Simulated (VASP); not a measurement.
# Al16O25 (a cell with a defect) in VASP: notebook

The runs below take Al16O25 (a cell with a defect) through single point, with PBE.

Program: VASP 6.6.1. These are calculated values, not measurements. Logs are shortened: lines on timing, memory, paths and dates and some standing lists are left out, and cuts for length are marked.

### Step 1. The cell of the first run

The cell holds a defect, 41 atoms: a = 5.181 Å, b = 10.361 Å, c = 10.361 Å, α = 55.29°, β = 55.29°, γ = 55.29°.

### Step 2. Single point, PBE

INCAR reads:

```
SYSTEM = Al16O25
PREC = Accurate
ENCUT = 520
EDIFF = 1E-6
ISMEAR = -1
SIGMA = 0.01
LREAL = Auto
LASPH = .TRUE.
NELM = 120
ALGO = Normal
ISIF = 2
LWAVE = .FALSE.
LCHARG = .TRUE.
GGA = PE
LELF = .TRUE.
LVHAR = .TRUE.
NBANDS = 125
GGA_COMPAT = .FALSE.
```

KPOINTS reads:

```
regular mesh
0
G
  1 1 1
  0 0 0
```

POSCAR reads:

```
Al16O25
1.0
    2.4039417600      1.3879164200      4.3742070900
   -4.8078835200      2.7758328500      8.7484141900
    0.0000000000     -5.5516656900      8.7484141900
Al O
16 25
Direct
    0.6288825386      0.3334824960      0.3243878809
    0.8373970241      0.4350156711      0.4231558600
    0.1528757634      0.0731114700      0.0761609265
    0.3223471848      0.1797499576      0.1836850136
    0.6329254229      0.3334857944      0.8139995566
    0.8473523286      0.4450190274      0.9218169701
    0.1327421537      0.0814488132      0.5722308373
    0.3370413753      0.1825081313      0.6768327805
    0.6356872707      0.8291692508      0.3232788403
    0.8395453786      0.9330492672      0.4273594188
    0.1387492127      0.5792632070      0.0743748223
    0.3422687535      0.6848647926      0.1751664575
    0.6365087368      0.8345046040      0.8212897669
    0.8465482156      0.9317227817      0.9230760928
    0.1346483709      0.5812288983      0.5725780571
    0.3412225104      0.6836003885      0.6755845811
    0.4363438740      0.0291284637      0.3778555286
    0.9407950590      0.1289928359      0.2881091101
    0.0376140095      0.3800337260      0.2256076414
    0.7253351289      0.2590849802      0.0835345931
    0.2353199436      0.2931382246      0.4619810108
    0.5402364589      0.4951216006      0.1206066599
    0.4381804574      0.0314091012      0.8760798179
    0.9353658863      0.1358354694      0.7635166574
    0.0388975602      0.3778050075      0.7288863089
    0.7306813983      0.2254383914      0.5346435049
    0.2424807429      0.2901600211      0.9668834585
    0.5404860168      0.4850589447      0.6191352582
    0.4279360473      0.5322226140      0.3789987725
    0.9311988679      0.6354398630      0.2730728271
    0.0396833366      0.8783252365      0.2277810426
    0.7447508686      0.7225334598      0.0310047618
    0.2379459043      0.7899184912      0.4663205367
    0.5356491873      0.9696756235      0.1263802237
    0.4368175382      0.5288911246      0.8784993304
    0.9347626805      0.6390333773      0.7705803182
    0.0469966606      0.8780687422      0.7239694752
    0.7376382002      0.7217055610      0.5348335689
    0.2396045617      0.7951243818      0.9633839253
    0.5431253533      0.9837654548      0.6209889526
    1.7562154123      0.1709649508      0.0055198450
```

Potentials or basis: VASP PAW PBE potentials, release 64 (Al, O).

Started as:

```sh
$ cat potpaw_PBE.64/Al/POTCAR potpaw_PBE.64/O/POTCAR > POTCAR
$ mpirun -np 1 vasp_gam > vasp.out
```

OUTCAR:

```text
SYSTEM = Al16O25
   PREC = Accurate
   ENCUT = 520
   EDIFF = 1E-6
   ISMEAR = -1
   LREAL = Auto
   LASPH = .TRUE.
   NELM = 120
   ISIF = 2
   GGA = PE

 ion  position               nearest neighbor table
   1  0.629  0.333  0.324-  21 1.83  18 1.89  22 1.92  29 1.96  19 1.97  26 2.03   2 2.66   4 2.78
                            12 2.81   8 2.82   2 3.24   6 3.26  10 3.27
   2  0.837  0.435  0.423-  21 1.84  28 1.87  30 1.89  19 1.96  29 1.97  26 2.03   1 2.66  11 2.80
                            15 2.81   7 2.83   5 3.19   9 3.22   1 3.24
   3  0.153  0.073  0.076-  34 1.86  23 1.86  31 1.89  20 1.93  27 2.06  41 2.07  18 2.08   4 2.62
                            14 2.78  10 2.82   6 2.97  12 3.19   8 3.27
   4  0.322  0.180  0.184-  18 1.86  19 1.87  17 1.89  41 1.92  27 2.03  34 2.07  20 2.15   3 2.62
                             1 2.78   9 2.81   5 2.96   7 3.19  11 3.28
   5  0.633  0.333  0.814-  27 1.84  28 1.85  24 1.89  41 1.90  25 1.98  35 2.00  16 2.79   8 2.81
                             6 2.86   4 2.96   6 3.18   2 3.19  14 3.26
   6  0.847  0.445  0.922-  36 1.83  20 1.85  27 1.86  22 1.89  25 2.00  35 2.00  15 2.78  11 2.83
                             5 2.86   3 2.97  13 3.17   5 3.18   1 3.26
   7  0.133  0.081  0.572-  26 1.85  17 1.87  24 1.90  37 1.90  40 2.00  21 2.04   8 2.69  14 2.81
                            10 2.83   2 2.83   4 3.19  16 3.24   8 3.25
   8  0.337  0.183  0.677-  26 1.84  25 1.87  23 1.90  40 1.97  24 1.97  21 2.07   7 2.69  13 2.79
                             5 2.81   1 2.82   7 3.25  15 3.26   3 3.27
   9  0.636  0.829  0.323-  33 1.84  30 1.85  34 1.87  31 1.98  17 1.98  38 2.05  10 2.71   4 2.81
                            16 2.82  12 2.82   2 3.22  10 3.25  14 3.27
  10  0.840  0.933  0.427-  33 1.84  40 1.85  18 1.87  17 1.97  31 1.97  38 2.05   9 2.71  15 2.81
                             3 2.82   7 2.83  13 3.22   9 3.25   1 3.27
  11  0.139  0.579  0.074-  32 1.85  35 1.87  19 1.90  30 1.97  22 1.98  39 2.08  12 2.70   2 2.80
                            14 2.82   6 2.83  12 3.25  16 3.26   4 3.28
[... 33 lines left out ...]
  40  0.543  0.984  0.621-  10 1.85  13 1.89   8 1.97   7 2.00
  41  0.756  0.171  0.006-  20 1.43   5 1.90   4 1.92   3 2.07

  LATTYP: Found a base centered monoclinic cell.
 ALAT       =    14.1357249055
 B/A-ratio  =     0.6802457681
 C/A-ratio  =     0.3664920511
 COS(beta)  =    -0.1016821385

  Lattice vectors:

 A1 = (   7.2118252800,  -1.3879164300,  -4.3742071000)
 A2 = (   2.4039417600,   6.9395821100,  -4.3742071000)
 A3 = (   2.4039417600,   1.3879164200,   4.3742070900)

Analysis of symmetry for initial positions (statically):
=====================================================================
 Subroutine PRICEL returns:
 Original cell was already a primitive cell.

 Routine SETGRP: Setting up the symmetry group for a
 base centered monoclinic supercell.

 Subroutine GETGRP returns: Found  1 space group operations
 (whereof  1 operations were pure point group operations)
 out of a pool of  4 trial point group operations.

The static configuration has the point symmetry C_1 .

Analysis of symmetry for dynamics (positions and initial velocities):
=====================================================================
 Subroutine PRICEL returns:
 Original cell was already a primitive cell.

 Routine SETGRP: Setting up the symmetry group for a
 base centered monoclinic supercell.

 Subroutine GETGRP returns: Found  1 space group operations
 (whereof  1 operations were pure point group operations)
 out of a pool of  4 trial point group operations.

The dynamic configuration has the point symmetry C_1 .

 Subroutine INISYM returns: Found  1 space group operations
 (whereof  1 operations are pure point group operations),
 and found     1 'primitive' translations

----------------------------------------------------------------------------------------

                                     Primitive cell

  volume of cell :     350.2659

  direct lattice vectors                    reciprocal lattice vectors
     2.403941760  1.387916420  4.374207090     0.207991728  0.120084080  0.076204287
    -4.807883520  2.775832850  8.748414190    -0.103995864  0.060042040  0.038102144
     0.000000000 -5.551665690  8.748414190    -0.000000000 -0.120084080  0.038102144

  length of vectors
     5.180630815 10.361261641 10.361261640     0.251967932  0.125983966  0.125983966

  position of ions in fractional coordinates (direct lattice)
     0.628882539  0.333482496  0.324387881
     0.837397024  0.435015671  0.423155860
     0.152875763  0.073111470  0.076160927
     0.322347185  0.179749958  0.183685014
     0.632925423  0.333485794  0.813999557
     0.847352329  0.445019027  0.921816970
[... 33 lines left out ...]
     0.543125353  0.983765455  0.620988953
     0.756215412  0.170964951  0.005519845

  ion indices of the primitive-cell ions
   primitive index   ion index
                 1           1
                 2           2
                 3           3
                 4           4
                 5           5
                 6           6
[... 33 lines left out ...]
                40          40
                41          41

----------------------------------------------------------------------------------------

 KPOINTS: regular mesh

Automatic generation of k-mesh.
 Grid dimensions read from file:
 generate k-points for:    1    1    1

 Generating k-lattice:

  Cartesian coordinates                     Fractional coordinates (reciprocal lattice)
     0.207991728  0.120084080  0.076204287     1.000000000  0.000000000  0.000000000
    -0.103995864  0.060042040  0.038102144    -0.000000000  1.000000000  0.000000000
    -0.000000000 -0.120084080  0.038102144     0.000000000  0.000000000  1.000000000

  Length of vectors
     0.251967932  0.125983966  0.125983966

  Shift w.r.t. Gamma in fractional coordinates (k-lattice)
     0.000000000  0.000000000  0.000000000

 Subroutine IBZKPT returns following result:
 ===========================================

 Found      1 irreducible k-points:

 Following reciprocal coordinates:
            Coordinates               Weight
  0.000000  0.000000  0.000000      1.000000
   k-points           NKPTS =      1   k-points in BZ     NKDIM =      1   number of bands    NBANDS=    125
   number of dos      NEDOS =    301   number of ions     NIONS =     41
   total plane-waves  NPLWV = 256000
   dimension x,y,z NGX =    40 NGY =   80 NGZ =   80
   dimension x,y,z NGXF=    80 NGYF=  160 NGZF=  160
   ions per type =              16  25
   NGX,Y,Z   is equivalent  to a cutoff of  12.84, 12.84, 12.84 a.u.
   NGXF,Y,Z  is equivalent  to a cutoff of  25.67, 25.67, 25.67 a.u.
 SYSTEM =  Al16O25
   PREC   = accura    normal or accurate (medium, high low for compatibility)
   ISTART =      0    job   : 0-new  1-cont  2-samecut
   ICHARG =      2    charge: 1-file 2-atom 10-const
   ISPIN  =      1    spin polarized calculation?
   LNONCOLLINEAR =      F non collinear calculations
   LSORBIT =      F    spin-orbit coupling
   LASPH  =      T    aspherical Exc in radial PAW
   ENCUT  =  520.0 eV  38.22 Ry    6.18 a.u.   9.63 19.27 19.27*2*pi/ulx,y,z
   NELM   =    120;   NELMIN=  2; NELMDL= -5     # of ELM steps
   EDIFF  = 0.1E-05   stopping-criterion for ELM
   LREAL  =      T    real-space projection
   EDIFFG = 0.1E-04   stopping-criterion for IOM
   NSW    =      0    number of steps for IOM
   IBRION =     -1    ionic relax: 0-MD 1-quasi-New 2-CG
   NFREE  =      0    steps in history (QN), initial steepest desc. (CG)
   ISIF   =      2    stress and relaxation
   ISYM   =      2    0-nonsym 1-usesym 2-fastsym
   POTIM  = 0.5000    time-step for ionic-motion
   TEBEG  =    0.0;   TEEND  =   0.0 temperature during run
   PSTRESS=    0.0 pullay stress
   NELECT =     198.0000    total number of electrons
   NUPDOWN=      -1.0000    fix difference up-down
   EMIN   =  10.00;   EMAX   =-10.00  energy-range for DOS
   EFERMI =   0.00;   METHOD = LEGACY
   ISMEAR =    -1;   SIGMA  =   0.01  broadening in eV -4-tet -1-fermi 0-gaus
   EFERMI_NEDOS =   21; number of points for ismear=-14 and -15
   IALGO  =     38    algorithm
   IMIX   =      4    mixing-type and parameters
     AMIX     =   0.40;   BMIX     =  1.00
     AMIX_MAG =   1.60;   BMIX_MAG =  1.00
  volume/ion in A,a.u.               =       8.54        57.65
  Fermi-wavevector in a.u.,A,eV,Ry     =   1.353622  2.557974 24.929839  1.832291
  Thomas-Fermi vector in A             =   2.480862
   LORBIT       =      0    0 simple, 1 ext, 2 COOP (PROOUT), +10 PAW based schemes
   GGA     = PE    functional components
   LHFCALC =     F    Hartree Fock is set to
   AEXX    =    0.0000 exact exchange contribution
   IVDW    =     0    specifies the selected vdW correction
   LEPSILON=     F    determine dielectric tensor
   LRPA    =     F    only Hartree local field effects (RPA)
 non-spin polarized calculation
  energy-cutoff  :      520.00
  volume of cell :      350.27
 maximum number of plane-waves:      4692
 NGX is ok and might be reduce to    40

 number of electron     198.0000012 magnetization

 Free energy of the ion-electron system (eV)
  ---------------------------------------------------
  ext. energy  EPLUGINS =         0.00000000
  ---------------------------------------------------
  free energy    TOTEN  =      -298.21767375 eV

  energy without entropy =     -298.21767375  energy(sigma->0) =     -298.21767375

 E-fermi :   6.9158     XC(G=0): -11.6530

 val. band max:        6.6034541362   @ k =   0.0000   0.0000   0.0000
 cond. band min:      11.9618752370   @ k =   0.0000   0.0000   0.0000
 fundamental gap:      5.3584211008
 Fermi energy:         6.9157736852

 k-point     1 :       0.0000    0.0000    0.0000
  band No.  band energies     occupation
      1     -16.2025      2.00000
      2     -12.9194      2.00000
      3     -12.0320      2.00000
      4     -12.0109      2.00000
      5     -11.8876      2.00000
      6     -11.8370      2.00000
[... 103 lines left out ...]
    110      15.5708      0.00000
    111      15.6246      0.00000
 [bands above 111 left out]

------------------------ aborting loop because EDIFF is reached ----------------------------------------

  FORCE on cell =-STRESS in cart. coord.  units (eV):
  Direction    XX          YY          ZZ          XY          YZ          ZX
  --------------------------------------------------------------------------------------
  -------------------------------------------------------------------------------------
  Total        9.2163856     13.6305175     19.5082984     -3.9426821      0.4712965     -0.3009715
  in kB       42.1573573     62.3483678     89.2343641    -18.0345165      2.1557926     -1.3766964
  external PRESSURE =      64.5800298 kB  Pullay stress =       0.0000000 kB

 VOLUME and BASIS-vectors are now :
 -----------------------------------------------------------------------------
  energy-cutoff  :      520.00
  volume of cell :      350.27
      direct lattice vectors                 reciprocal lattice vectors
     2.403941760  1.387916420  4.374207090     0.207991728  0.120084080  0.076204287
    -4.807883520  2.775832850  8.748414190    -0.103995864  0.060042040  0.038102144
     0.000000000 -5.551665690  8.748414190    -0.000000000 -0.120084080  0.038102144

 POSITION                                       TOTAL-FORCE (eV/Angst)
 -----------------------------------------------------------------------------------
     -0.09155     -0.00236      8.50618         0.068419      0.034793      0.030369
     -0.07845      0.02055     11.17059         0.027438      0.031805      0.033740
      0.01599     -0.00770      1.97461        -0.187370      0.005622     -0.083327
     -0.08931     -0.07341      4.58949         0.076144      0.192146      0.091644
     -0.08184     -2.71490     12.80722         0.126912      0.169522     -0.013022
     -0.10261     -2.70627     15.66414        -0.129541     -0.053955      0.047932
[... 33 lines left out ...]
     -3.42419      0.03706     16.41480         0.031399      0.012579     -0.005203
      0.99592      1.49349      4.85180         0.695326      0.322439     -0.987027
 -----------------------------------------------------------------------------------
    total drift:                               -0.004676     -0.008589      0.022164

  FREE ENERGIE OF THE ION-ELECTRON SYSTEM (eV)
  ---------------------------------------------------
  free  energy   TOTEN  =      -298.2176737492 eV

  energy  without entropy=     -298.2176737492  energy(sigma->0) =     -298.21767375
```

It took 3.2 min on 1 thread of Intel Xeon 8481C, shared host; peak memory 0.51 GiB.

What came out:

```
Free energy            : -298.2177 eV
Pressure               : 6.5 GPa
Largest force          : 1.250 eV/Å
Band gap on the k mesh : 5.36 eV
```

Forces on the atoms (eV/Å):
```
Al   0.068  0.035  0.030
Al   0.027  0.032  0.034
Al  -0.187  0.006 -0.083
Al   0.076  0.192  0.092
Al   0.127  0.170 -0.013
Al  -0.130 -0.054  0.048
Al   0.032  0.026 -0.037
Al   0.051  0.059 -0.030
Al  -0.040  0.003 -0.022
Al   0.021  0.045  0.043
Al  -0.070  0.015  0.060
Al  -0.029 -0.015  0.060
Al  -0.023 -0.015 -0.017
Al  -0.068 -0.026 -0.010
Al   0.015 -0.018  0.008
Al   0.007 -0.019  0.019
O    0.033  0.062  0.036
O    0.080 -0.035  0.178
O    0.078  0.099  0.069
O   -0.720 -0.588  0.633
O    0.018  0.028  0.045
O   -0.071  0.003  0.101
O   -0.099 -0.011 -0.035
O    0.037  0.068 -0.071
O    0.067 -0.087  0.043
O    0.015  0.041  0.023
O   -0.072 -0.103 -0.114
O    0.030  0.000  0.006
O    0.023  0.003  0.043
O   -0.019 -0.011  0.023
O   -0.045 -0.004 -0.007
O   -0.036  0.009 -0.013
O    0.025 -0.035  0.010
O   -0.005 -0.070 -0.145
O    0.052 -0.075  0.006
O    0.004 -0.018  0.013
O   -0.011 -0.005 -0.022
O    0.032 -0.039  0.010
O   -0.023 -0.003 -0.023
O    0.031  0.013 -0.005
O    0.695  0.322 -0.987
```

Levels at points of the mesh, in eV from the valence-band top:
```csv
k point,band 95,band 96,band 97,band 98,band 99,band 100,band 101,band 102,band 103,band 104
"(0.00, 0.00, 0.00)",-0.72,-0.57,-0.51,-0.26,0.00,5.36,5.46,7.98,8.47,8.52
```

Caveat: the k points lie up to 1.22 Å⁻¹ apart.

### Step 3. Single point, PBE

INCAR: that of step 2 with these lines changed.

```diff
@@ -12,6 +12,4 @@
 LWAVE = .FALSE.
-LCHARG = .TRUE.
+LCHARG = .FALSE.
 GGA = PE
-LELF = .TRUE.
-LVHAR = .TRUE.
 NBANDS = 125
```

KPOINTS is that of step 2.

POSCAR reads:

```
Al16O25
1.0
    2.4039417600      1.3879164200      4.3742070900
   -4.8078835200      2.7758328500      8.7484141900
    0.0000000000     -5.5516656900      8.7484141900
Al O
16 25
Direct
    0.6383150045      0.3310939395      0.3254490473
    0.8448649126      0.4340306990      0.4282585966
    0.1461294813      0.0698144539      0.0739316422
    0.3407386002      0.1827666471      0.1868151684
    0.6673313985      0.3292797777      0.8132737238
    0.8199670776      0.4430259366      0.9274167442
    0.1449586239      0.0772795530      0.5767938408
    0.3538260040      0.1783986869      0.6759997929
    0.6381828466      0.8311129791      0.3241569759
    0.8486333763      0.9324061603      0.4255432475
    0.1331802816      0.5805535073      0.0781508867
    0.3418584045      0.6798204826      0.1793186002
    0.6420714414      0.8282433080      0.8226679583
    0.8485452338      0.9312029512      0.9254809082
    0.1389499331      0.5803311447      0.5740954746
    0.3480253216      0.6825401636      0.6762041657
    0.4386342047      0.0295726969      0.3801420324
    0.9391581560      0.1345468350      0.2729857370
    0.0402427255      0.3780489192      0.2393442297
    0.7435399601      0.2246405837      0.0319750938
    0.2459707329      0.2889504937      0.4674103659
    0.5276021946      0.4844399700      0.1281896590
    0.4465365848      0.0173812330      0.8786106959
    0.9591703199      0.1284495734      0.7721194001
    0.0433434954      0.3813907369      0.7187682595
    0.7445120473      0.2196202543      0.5393378814
    0.3326225015      0.2472645430      0.9065515746
    0.5482209133      0.4852580428      0.6209268021
    0.4338592293      0.5299977233      0.3806798819
    0.9297008880      0.6372487553      0.2764057208
    0.0481910536      0.8765071925      0.2270121587
    0.7425006830      0.7171798952      0.0368978274
    0.2434360551      0.7915329236      0.4650989691
    0.5476792460      0.9837174696      0.1219549813
    0.4438905484      0.5377395304      0.8750687281
    0.9389870418      0.6354625999      0.7714062288
    0.0529095471      0.8759246043      0.7266383722
    0.7434650186      0.7237645402      0.5328502937
    0.2409085398      0.7892300392      0.9676273550
    0.5571232799      0.9800902826      0.6194736035
    1.1540343645      0.3499950434      0.0098716287
```

Potentials or basis: VASP PAW PBE potentials, release 64 (Al, O).

Started as:

```sh
$ cat potpaw_PBE.64/Al/POTCAR potpaw_PBE.64/O/POTCAR > POTCAR
$ mpirun -np 1 vasp_gam > vasp.out
```

Wall time 2.7 min (1 thread of Intel Xeon 8481C, shared host); peak memory 0.49 GiB.

Results (log left out):

```yaml
Free_energy: -298.4524 eV
Pressure: 5.8 GPa
Largest_force: 0.245 eV/Å
Band_gap_on_the_k_mesh: 4.77 eV
```

Forces in eV/Å, atoms in the order of the input:
```
Al  -0.001  0.006 -0.006
Al   0.004 -0.002  0.013
Al   0.002  0.011 -0.012
Al   0.000 -0.001  0.012
Al   0.004  0.007 -0.002
Al  -0.016  0.002  0.004
Al   0.000  0.002 -0.011
Al   0.008 -0.008  0.010
Al   0.002 -0.003 -0.005
Al   0.004 -0.003  0.006
Al  -0.001  0.003 -0.014
Al   0.002  0.002  0.009
Al   0.004 -0.003 -0.011
Al  -0.004  0.007  0.003
Al  -0.004  0.001 -0.006
Al   0.000  0.001  0.008
O    0.000 -0.001  0.008
O   -0.004  0.006  0.001
O    0.005  0.006 -0.013
O    0.003 -0.003  0.000
O   -0.010  0.007 -0.003
O    0.009  0.001  0.001
O   -0.007 -0.002  0.005
O   -0.003 -0.005 -0.001
O   -0.001  0.001  0.009
O    0.003 -0.007  0.002
O    0.150  0.071 -0.181
O   -0.006 -0.003 -0.001
O    0.003  0.002  0.002
O   -0.001 -0.002 -0.001
O    0.005 -0.004 -0.004
O   -0.004 -0.008  0.000
O   -0.006  0.006  0.001
O   -0.004  0.000  0.006
O    0.001 -0.006 -0.006
O   -0.001  0.005  0.001
O    0.002 -0.003 -0.001
O    0.008 -0.007  0.000
O   -0.003  0.009  0.003
O    0.000  0.007  0.002
O   -0.142 -0.093  0.169
```

Stress tensor (GPa, compression positive):
```
 6.02 -1.05 -0.97
-1.05  7.29 -0.57
-0.97 -0.57  4.16
```

Levels at points of the mesh, in eV from the valence-band top:
```csv
k point,band 95,band 96,band 97,band 98,band 99,band 100,band 101,band 102,band 103,band 104
"(0.00, 0.00, 0.00)",-0.62,-0.47,-0.46,-0.21,0.00,4.77,5.42,7.99,8.43,8.60
```

Caveat: the k points lie up to 1.22 Å⁻¹ apart.
